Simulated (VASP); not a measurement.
# O (Fm-3m) in VASP: further runs, part 2 of 2

VASP 6.6.1. The steps go on from the part before.

### Step 3. Electric field gradients, PBE (volume scaled by 0.96)

The input, INCAR:

```
ALGO = Normal
EDIFF = 1E-8
ENCUT = 520
GGA = PE
ISIF = 2
ISMEAR = -1
LASPH = T
LCHARG = F
LEFG = T
LREAL = F
LWAVE = F
NBANDS = 9
NELM = 80
PREC = Accurate
SIGMA = 0.03
```

The input, KPOINTS:

```
k-points
0
Gamma
  16 16 16
```

The input, POSCAR:

```
O
1.0
    0.0000000000      1.5648114445      1.5648114445
    1.5648114445      0.0000000000      1.5648114445
    1.5648114445      1.5648114445      0.0000000000
O
1
Direct
    0.0000000000      0.0000000000      0.0000000000
```

Potentials or basis: VASP PAW PBE potentials, release 64 (O).

Command:

```console
> cat potpaw_PBE.64/O/POTCAR > POTCAR
> mpirun -np 1 vasp_std > vasp.out
```

OUTCAR:

```text
EDIFF = 1E-8
   ENCUT = 520
   GGA = PE
   ISIF = 2
   ISMEAR = -1
   LASPH = T
   LREAL = F
   NELM = 80
   PREC = Accurate

 ion  position               nearest neighbor table
   1  0.000  0.000  0.000-

  LATTYP: Found a face centered cubic cell.
 ALAT       =     3.1296228890

  Lattice vectors:

 A1 = (   0.0000000000,   1.5648114445,   1.5648114445)
 A2 = (   1.5648114445,   0.0000000000,   1.5648114445)
 A3 = (   1.5648114445,   1.5648114445,   0.0000000000)

Analysis of symmetry for initial positions (statically):
=====================================================================
 Subroutine PRICEL returns:
 Original cell was already a primitive cell.

 Routine SETGRP: Setting up the symmetry group for a
 face centered cubic supercell.

 Subroutine GETGRP returns: Found 48 space group operations
[... 467 lines left out ...]
  external PRESSURE =      58.0957233 kB  Pullay stress =       0.0000000 kB

 VOLUME and BASIS-vectors are now :
 -----------------------------------------------------------------------------
  energy-cutoff  :      520.00
  volume of cell :        7.66
      direct lattice vectors                 reciprocal lattice vectors
     0.000000000  1.564811445  1.564811445    -0.319527315  0.319527315  0.319527315
     1.564811445  0.000000000  1.564811445     0.319527315 -0.319527315  0.319527315
     1.564811445  1.564811445  0.000000000     0.319527315  0.319527315 -0.319527315

 POSITION                                       TOTAL-FORCE (eV/Angst)
 -----------------------------------------------------------------------------------
      0.00000      0.00000      0.00000         0.000000      0.000000      0.000000
 -----------------------------------------------------------------------------------
    total drift:                                0.000000     -0.000000     -0.000000

  FREE ENERGIE OF THE ION-ELECTRON SYSTEM (eV)
  ---------------------------------------------------
  free  energy   TOTEN  =        -2.2837172481 eV

  energy  without entropy=       -2.2808163811  energy(sigma->0) =       -2.28226681

 Electric field gradients (V/A^2)
---------------------------------------------------------------------
 ion       V_xx      V_yy      V_zz      V_xy      V_xz      V_yz
---------------------------------------------------------------------
   1      -0.000     0.000    -0.000     0.002     0.002     0.002
---------------------------------------------------------------------

 Electric field gradients after diagonalization (V/A^2)
 (convention: |V_zz| > |V_xx| > |V_yy|)
----------------------------------------------------------------------
 ion       V_xx      V_yy      V_zz     asymmetry (V_yy - V_xx)/ V_zz
----------------------------------------------------------------------
   1      -0.002    -0.002     0.005       0.000
----------------------------------------------------------------------

           NMR quadrupolar parameters

 Cq : quadrupolar parameter    Cq=e*Q*V_zz/h
 eta: asymmetry parameters     (V_yy - V_xx)/ V_zz
 Q  : nuclear electric quadrupole moment in mb (millibarn)
----------------------------------------------------------------------
 ion       Cq(MHz)       eta       Q (mb)
----------------------------------------------------------------------
   1       0.000       0.000       1.000
----------------------------------------------------------------------
```

OSZICAR:

```text
N       E                     dE             d eps       ncg     rms          rms(c)
DAV:   1     0.542118728875E+01    0.54212E+01   -0.36004E+03  2867   0.644E+02
DAV:   2    -0.222246126433E+01   -0.76436E+01   -0.71858E+01  3080   0.844E+01
DAV:   3    -0.228264277931E+01   -0.60182E-01   -0.59417E-01  2825   0.597E+00
DAV:   4    -0.228267786022E+01   -0.35081E-04   -0.35081E-04  2819   0.190E-01
DAV:   5    -0.228267788968E+01   -0.29458E-07   -0.29136E-07  2777   0.492E-03    0.223E-01
DAV:   6    -0.228314799356E+01   -0.47010E-03   -0.99829E-04  2722   0.241E-01    0.123E-01
DAV:   7    -0.228357806769E+01   -0.43007E-03   -0.30997E-04  2695   0.144E-01    0.539E-02
DAV:   8    -0.228371787135E+01   -0.13980E-03   -0.64792E-05  2673   0.743E-02    0.382E-03
DAV:   9    -0.228371774555E+01    0.12580E-06   -0.23094E-07  2749   0.486E-03    0.176E-03
DAV:  10    -0.228371724110E+01    0.50445E-06   -0.99851E-08  2717   0.278E-03    0.103E-04
DAV:  11    -0.228371724811E+01   -0.70171E-08   -0.58280E-10  1525   0.271E-04
   1 F= -.22837172E+01 E0= -.22822668E+01  d E =-.290087E-02
```

stdout:

```text
POSCAR found type information on POSCAR O
 POSCAR found :  1 types and       1 ions
 scaLAPACK will be used
 LDA part: xc-table for (Slater+PW92), standard interpolation
 POSCAR, INCAR and KPOINTS ok, starting setup
 FFT: planning ... GRIDC
 FFT: planning ... GRID_SOFT
 FFT: planning ... GRID
 WAVECAR not read
 entering main loop
ion   1
```

Wall time 4.4 s (1 thread of AMD EPYC 9R14 (Zen 4), shared host); peak memory 0.08 GiB.

What came out:

| Property | Result |
| --- | --- |
| Free energy | -2.2837 eV |
| Pressure | 5.8 GPa |
| Band gap on the k mesh | zero (band 3 reaches 4.39 eV, above the bottom of band 4 at 0.82 eV) |

Caveat: without QUAD_EFG the Cq values of the log hold for a quadrupole moment of 1 mb, not for the nuclei.
